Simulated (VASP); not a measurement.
Input of a VASP 6.6.1 run:

The input INCAR:

```
  PREC = Accurate
  ENCUT = 520
  EDIFF = 1E-7
  ISMEAR = 0
  SIGMA = 0.1
  LREAL = F
  LASPH = T
  NELM = 80
  ALGO = Normal
  ISIF = 2
  LWAVE = F
  LCHARG = T
  LDIPOL = T
  IDIPOL = 3
  DIPOL = 0.5 0.5 0.333
  GGA = PS
  LELF = T
  LVHAR = T
  LVACPOTAV = T
  NBANDS = 12
```

Contents of KPOINTS:

```
regular mesh
0
Gamma
  8 5 1
```

File POSCAR:

```
Mg4H
1.0
    3.1881999939      0.0000000000      0.0000000000
    0.0000000000      5.1084658709      0.0000000000
    0.0000000000      0.0000000000     19.1358427726
Mg H
4 1
Direct
    0.0000000000      0.7500000000      0.2090318178
    0.5000000000      0.2500000000      0.2571276385
    0.5000000000      0.7500000000      0.3576109084
    0.0000000000      0.2500000000      0.3990335238
    0.5000000000      0.3750000000      0.4422069260
```

Potentials or basis: VASP PAW PBE potentials, release 64 (Mg, H).

Launch:

```sh
$ cat potpaw_PBE.64/Mg/POTCAR potpaw_PBE.64/H/POTCAR > POTCAR
$ mpirun -np 1 vasp_std > vasp.out
```

What does it give for the band gap on the k mesh?

Zero (an odd number of electrons rules out a gap without spin polarisation).

Predict the largest force.

0.278 eV/Å.

Forces in eV/Å, atoms in the order of the input:
```
Mg   0.000 -0.118  0.225
Mg   0.000  0.119 -0.251
Mg   0.000 -0.159  0.004
Mg   0.000 -0.090  0.021
H    0.000  0.247  0.001
```

Caveat: the PAW data sets were made with another functional, which shifts forces and pressure a little.

The PBEsol single point behind this (5 atoms in its input) took 1.7 min on one MPI rank of Intel Xeon 8481C. The host was shared with other jobs.
